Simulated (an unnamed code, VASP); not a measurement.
**HfO2 in VASP and in the unnamed code**

POSCAR

```
HfO2
1.0
    0.0000000000      2.4935625000      2.5575000000
    2.6214375000      0.0000000000      2.5575000000
    2.6214375000      2.4935625000      0.0000000000
Hf O
1 2
Direct
    0.0000000000      0.0000000000      0.0000000000
    0.2500000000      0.2500000000      0.2500000000
    0.7500000000      0.7500000000      0.7500000000
```

The input INCAR.step1:

```
SYSTEM = HfO2
PREC = Accurate ; ENCUT = 520
ISMEAR = 0 ; SIGMA = 0.05
LREAL = .FALSE. ; LASPH = .TRUE.
NELM = 80 ; NBANDS = 18
GGA = PE ; ALGO = Normal
EDIFF = 1E-4 ; LWAVE = .TRUE.
LCHARG = .FALSE.
```

The input INCAR.step2:

```
SYSTEM = HfO2
PREC = Accurate ; ENCUT = 520
EDIFF = 1E-6 ; ISMEAR = 0
SIGMA = 0.05 ; LREAL = .FALSE.
LASPH = .TRUE. ; NELM = 80
ALGO = Normal ; ISIF = 2
LWAVE = .FALSE. ; LCHARG = .FALSE.
METAGGA = R2SCAN ; LMIXTAU = .TRUE.
NBANDS = 18 ; ISTART = 1
```

KPOINTS

```
Automatic mesh
0
G
  8 8 8
  0 0 0
```

Input for the unnamed code:

```yaml
crystal:
  lattice:
    - [0.0, 2.4935625, 2.5575]
    - [2.6214375, 0.0, 2.5575]
    - [2.6214375, 2.4935625, 0.0]
  atoms:
    - { symbol: Hf, position: [0.0, 0.0, 0.0] }
    - { symbol: O, position: [0.25, 0.25, 0.25] }
    - { symbol: O, position: [0.75, 0.75, 0.75] }
basis:
  ecutwfc: 500
kpoints:
  mp_grid: { grid: [8, 8, 8] }
hamiltonian:
  xc: r2scan
scf:
  occupations: { method: gaussian, width: 0.05 }
output:
  forces: true
  stress: true
  eigenvalues: true
```

Change from the starting cell: strain +0.0250 x Voigt [1, -1, 0, 0, 0, 0], atoms carried along.

Alike in both runs: task single point; functional r2SCAN; k mesh 8 × 8 × 8; occupations gaussian, width 0.05 eV; no spin polarisation.

```csv
,VASP,unnamed code
version,VASP 6.6.1,unnamed code
potentials or method,"VASP PAW PBE potentials, release 64 (Hf_pv, O)","scalar-relativistic, plane waves, PAW"
plane-wave cutoff (eV),520,500
valence electrons in the cell,22,38
```

The unnamed code gave:

* gap on the k mesh at the Fermi level (eV): 3.77
* least direct gap on the mesh (eV): 3.88
* pressure (GPa): -8.2
* traceless stress, the component that is largest in VASP (GPa): 11.84

**Question.** What did VASP give for the same quantities?

**Answer.** gap on the k mesh at the Fermi level (eV): 3.76; least direct gap on the mesh (eV): 3.87; pressure (GPa): -11.8; traceless stress, the component that is largest in VASP (GPa): 12.03.

VASP's potentials were made for PBE, not for r2SCAN. The functional is the same, so the differences come from potentials, cutoffs and numerics. VASP's potentials hold 22 valence electrons a cell and the unnamed code's 38, so a difference there can come from the potentials and not from the codes.

Spin-orbit coupling is off throughout.

Cost of the runs:

- unnamed code: 4.6 s of wall time on 1 thread of an Intel Xeon 6975P-C (Granite Rapids), started by `dft run input.yaml --threads 1 --pin off --max-ram 2560MiB --backend cpu --events-out ev --progress --plain --runs-dir out`.

Each time is that of a single run on a host shared with other jobs, which can slow it. A time includes anything else that the run computed. The unnamed code was a development build.
